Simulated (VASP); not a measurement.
Here is a VASP 6.6.1 calculation.

The input INCAR:

```
PREC = Accurate
ENCUT = 600
EDIFF = 1E-7
ISMEAR = 0
SIGMA = 0.1
LREAL = F
LASPH = T
NELM = 120
ALGO = Normal
ISIF = 3
LWAVE = F
LCHARG = F
GGA = PE
IVDW = 12
IBRION = 2
NSW = 100
EDIFFG = -0.01
GGA_COMPAT = F
NELMIN = 4
```

The input KPOINTS:

```
regular mesh
0
Gamma
  8 8 8
```

POSCAR

```
Ag2O
1.0
    4.7539906500      0.0000000000      0.0000000000
    0.0000000000      4.7539906500      0.0000000000
    0.0000000000      0.0000000000      4.7539906500
Ag O
4 2
Direct
    0.2500000000      0.2500000000      0.7500000000
    0.7500000000      0.2500000000      0.2500000000
    0.2500000000      0.7500000000      0.2500000000
    0.7500000000      0.7500000000      0.7500000000
    0.0000000000      0.0000000000      0.0000000000
    0.5000000000      0.5000000000      0.5000000000
```

Potentials or basis: VASP PAW PBE potentials, release 64 (Ag, O).

Command:

```sh
$ cat potpaw_PBE.64/Ag/POTCAR potpaw_PBE.64/O/POTCAR > POTCAR
$ mpirun -np 1 vasp_std > vasp.out
```

(1) What does it give for the relaxed cell?

(2) Estimate the space group after relaxing (to 0.05 Å).

(3) Estimate the dispersion energy per atom.

(4) What does it give for the relaxed volume?

Answers

(1) a = 4.749 Å, b = 4.749 Å, c = 4.749 Å, α = 90.00°, β = 90.00°, γ = 90.00°.

(2) Pn-3m (No. 224).

(3) -0.316 eV.

(4) 17.86 Å³/atom.

Caveat: pairwise dispersion overbinds metals, which lowers pressure and volume.

The PBE+D3(BJ) cell relaxation behind this (6 atoms in its input) took 4.5 min of wall time on one MPI rank of AMD EPYC 7R43 (Zen 3). The host was shared, so the time is rough.
